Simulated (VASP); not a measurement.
# CaS (Oldhamite) (Fm-3m) in VASP: further runs, part 2 of 2

VASP 6.6.1.

### Step 3. Single point, LDA

Contents of INCAR:

```
SYSTEM = CaS
PREC = Accurate
ENCUT = 500
EDIFF = 1E-6
ISMEAR = 0
SIGMA = 0.02
LREAL = .FALSE.
LASPH = .TRUE.
NELM = 120
ALGO = Normal
ISIF = 2
LWAVE = .FALSE.
LCHARG = .TRUE.
GGA = CA
LELF = .TRUE.
LVHAR = .TRUE.
NBANDS = 15
GGA_COMPAT = .FALSE.
```

Contents of KPOINTS:

```
Automatic mesh
0
G
  8 8 8
  0 0 0
```

Contents of POSCAR:

```
CaS
1.0
    0.0000000000      2.8430000000      2.8430000000
    2.8430000000      0.0000000000      2.8430000000
    2.8430000000      2.8430000000      0.0000000000
Ca S
1 1
Direct
    0.0000000000      0.0000000000      0.0000000000
    0.5000000000      0.5000000000      0.5000000000
```

Potentials or basis: VASP PAW LDA potentials, release 64 (Ca_sv, S).

Command:

```console
$ cat potpaw_LDA.64/Ca_sv/POTCAR potpaw_LDA.64/S/POTCAR > POTCAR
$ mpirun -np 1 vasp_std > vasp.out
```

Wall time 34 s (1 thread of Intel Xeon 8259CL, shared host); peak memory 0.15 GiB.

It converged, with:

- Free energy: -11.4019 eV
- Pressure: -3.6 GPa
- Band gap on the k mesh: 2.13 eV, indirect (least direct gap 2.95 eV)

Levels at points of the mesh, in eV from the valence-band top:
| k point | band 5 | band 6 | band 7 | band 8 | band 9 | band 10 | band 11 | band 12 |
| --- | --- | --- | --- | --- | --- | --- | --- | --- |
| (0.00, 0.00, 0.00) | -11.31 | 0.00 | 0.00 | 0.00 | 3.91 | 3.96 | 3.96 | 3.96 |
| (0.50, 0.00, 0.00) | -10.46 | -3.20 | -1.21 | -1.21 | 5.03 | 5.90 | 6.03 | 6.03 |
| (0.50, 0.50, 0.00) | -10.66 | -2.33 | -0.82 | -0.82 | 2.13 | 5.47 | 5.79 | 6.64 |

### Step 4. Single point, revPBE+D3(BJ)

Contents of INCAR:

```
SYSTEM = CaS
ALGO = Normal
EDIFF = 1E-6
ENCUT = 500
GGA = RE
GGA_COMPAT = .FALSE.
ISIF = 2
ISMEAR = 0
IVDW = 12
LASPH = .TRUE.
LCHARG = .TRUE.
LELF = .TRUE.
LREAL = .FALSE.
LVHAR = .TRUE.
LWAVE = .FALSE.
NBANDS = 15
NELM = 120
PREC = Accurate
SIGMA = 0.05
```

Contents of KPOINTS:

```
k-points
0
G
  8 8 8
  0 0 0
```

POSCAR is that of step 3.

Potentials or basis: VASP PAW PBE potentials, release 64 (Ca_sv, S).

Command:

```console
$ cat potpaw_PBE.64/Ca_sv/POTCAR potpaw_PBE.64/S/POTCAR > POTCAR
$ mpirun -np 1 vasp_std > vasp.out
```

It took 41 s on 1 thread of Intel Xeon 8259CL, shared host; peak memory 0.18 GiB.

Results (log left out):

- Free energy: -11.0992 eV
- Pressure: -2.0 GPa
- Band gap on the k mesh: 2.44 eV, indirect (least direct gap 3.24 eV)
- Dispersion energy per atom: -0.632 eV

Levels at points of the mesh, in eV from the valence-band top:
| k point | band 4 | band 5 | band 6 | band 7 | band 8 | band 9 | band 10 | band 11 | band 12 | band 13 |
| --- | --- | --- | --- | --- | --- | --- | --- | --- | --- | --- |
| (0.00, 0.00, 0.00) | -20.20 | -11.33 | 0.00 | 0.00 | 0.00 | 4.24 | 4.24 | 4.24 | 4.32 | 4.81 |
| (0.50, 0.00, 0.00) | -20.21 | -10.52 | -3.07 | -1.15 | -1.15 | 5.33 | 6.15 | 6.28 | 6.28 | 8.21 |
| (0.50, 0.50, 0.00) | -20.25 | -10.70 | -2.26 | -0.80 | -0.80 | 2.44 | 5.65 | 6.16 | 6.84 | 6.87 |

Caveat: the PAW data sets were made with another functional, which shifts forces and pressure a little. A k mesh can miss the band edges.

### Step 5. Single point, RPBE

Contents of INCAR:

```
ALGO = Normal
EDIFF = 1E-6
ENCUT = 500
GGA = RP
GGA_COMPAT = False
ISIF = 2
ISMEAR = 0
LASPH = True
LCHARG = True
LELF = True
LREAL = False
LVHAR = True
LWAVE = False
NBANDS = 15
NELM = 120
PREC = Accurate
SIGMA = 0.02
```

Contents of KPOINTS:

```
k-points
0
Gamma
  8 8 8
```

Contents of POSCAR:

```
CaS
1.0
    4.0206091600      0.0000000000      0.0000000000
    2.0103045800      3.4819496712      0.0000000000
    2.0103045800      1.1606498904      3.2828136324
Ca S
1 1
Direct
    0.0000000000      0.0000000000      0.0000000000
    0.5000000000      0.5000000000      0.5000000000
```

Command:

```console
$ cat potpaw_PBE.64/Ca_sv/POTCAR potpaw_PBE.64/S/POTCAR > POTCAR
$ mpirun -np 1 vasp_std > vasp.out
```

Wall time 48 s (1 thread of Intel Xeon 8259CL, shared host); peak memory 0.17 GiB.

The run converged. Its results:

| Quantity | Value |
| --- | --- |
| Free energy | -9.7670 eV |
| Pressure | 3.2 GPa |
| Band gap on the k mesh | 2.47 eV, indirect (least direct gap 3.27 eV) |

Levels at points of the mesh, in eV from the valence-band top:
```
           k point  band 5  band 6  band 7  band 8  band 9  band 10  band 11  band 12
(0.00, 0.00, 0.00)  -11.32    0.00    0.00    0.00    4.27     4.27     4.27     4.37
(0.50, 0.00, 0.00)  -10.52   -3.05   -1.15   -1.15    5.36     6.17     6.30     6.30
(0.50, 0.50, 0.00)  -10.70   -2.25   -0.80   -0.80    2.47     5.66     6.20     6.86
```

Caveat: the PAW data sets were made with another functional, which shifts forces and pressure a little.

### Step 6. Single point, LDA

Contents of INCAR:

```
PREC = Accurate ; ENCUT = 500
EDIFF = 1E-6 ; ISMEAR = 0
SIGMA = 0.02 ; LREAL = F
LASPH = T ; NELM = 120
ALGO = Normal ; ISIF = 2
LWAVE = F ; LCHARG = F
NBANDS = 15 ; GGA_COMPAT = F
```

Contents of KPOINTS:

```
regular mesh
0
Gamma
  8 8 8
```

POSCAR is that of step 5.

Potentials or basis: VASP PAW LDA potentials, release 64 (Ca_sv, S).

Command:

```console
$ cat potpaw_LDA.64/Ca_sv/POTCAR potpaw_LDA.64/S/POTCAR > POTCAR
$ mpirun -np 1 vasp_std > vasp.out
```

OUTCAR:

```text
PREC = Accurate
   ENCUT = 500
   EDIFF = 1E-6
   ISMEAR = 0
   LREAL = F
   LASPH = T
   NELM = 120
   ISIF = 2

 ion  position               nearest neighbor table
   1  0.000  0.000  0.000-   2 2.84   2 2.84   2 2.84   2 2.84   2 2.84   2 2.84
   2  0.500  0.500  0.500-   1 2.84   1 2.84   1 2.84   1 2.84   1 2.84   1 2.84

  LATTYP: Found a face centered cubic cell.
 ALAT       =     5.6860000030

  Lattice vectors:

 A1 = (   4.0206091600,   0.0000000000,   0.0000000000)
[... 618 lines left out ...]

------------------------ aborting loop because EDIFF is reached ----------------------------------------

  FORCE on cell =-STRESS in cart. coord.  units (eV):
  Direction    XX          YY          ZZ          XY          YZ          ZX
  --------------------------------------------------------------------------------------
  -------------------------------------------------------------------------------------
  Total       -1.0461689     -1.0461689     -1.0461689     -0.0000000     -0.0000000     -0.0000000
  in kB      -36.4713469    -36.4713469    -36.4713469     -0.0000000     -0.0000000     -0.0000000
  external PRESSURE =     -36.4713469 kB  Pullay stress =       0.0000000 kB

 VOLUME and BASIS-vectors are now :
 -----------------------------------------------------------------------------
  energy-cutoff  :      500.00
  volume of cell :       45.96
      direct lattice vectors                 reciprocal lattice vectors
     4.020609160  0.000000000  0.000000000     0.248718530 -0.143597710 -0.101538915
     2.010304580  3.481949671  0.000000000     0.000000000  0.287195421 -0.101538915
     2.010304580  1.160649890  3.282813632     0.000000000  0.000000000  0.304616744

 POSITION                                       TOTAL-FORCE (eV/Angst)
 -----------------------------------------------------------------------------------
      0.00000      0.00000      0.00000         0.000000      0.000000      0.000000
      4.02061      2.32130      1.64141        -0.000000     -0.000000      0.000000
 -----------------------------------------------------------------------------------
    total drift:                                0.000000     -0.000000     -0.000000

  FREE ENERGIE OF THE ION-ELECTRON SYSTEM (eV)
  ---------------------------------------------------
  free  energy   TOTEN  =       -11.4018508081 eV

  energy  without entropy=      -11.4018508081  energy(sigma->0) =      -11.40185081
```

Run time: 34 s. Hardware: 1 thread of Intel Xeon 8259CL, shared host; peak memory 0.16 GiB.

What came out:

- Free energy: -11.4019 eV
- Pressure: -3.6 GPa
- Band gap on the k mesh: 2.13 eV, indirect (least direct gap 2.95 eV)

A k mesh can miss the band edges. As with any semilocal functional, this LDA gap is likely too small.

### Step 7. Overview

```tsv
level	potentials or basis	smearing	gap on the mesh (eV)	pressure (GPa)
RPBE	VASP PAW PBE potentials, release 64 (Ca_sv, S)	gaussian 0.02 eV	2.47	3.2
LDA	VASP PAW LDA potentials, release 64 (Ca_sv, S)	gaussian 0.02 eV	2.13	-3.6
revPBE+D3(BJ)	VASP PAW PBE potentials, release 64 (Ca_sv, S)	gaussian 0.05 eV	2.44	-2.0
```

Alike in all rows: task single point; no spin polarisation; cell a = 4.021 Å, angles 60.0°, 2 atoms; k mesh 8 × 8 × 8; cutoff (eV) 500.

Caveats: the PAW data sets were made with another functional, which shifts forces and pressure a little (some runs).

Total energies depend on the potentials used, so only differences within one code and one set of settings carry meaning.
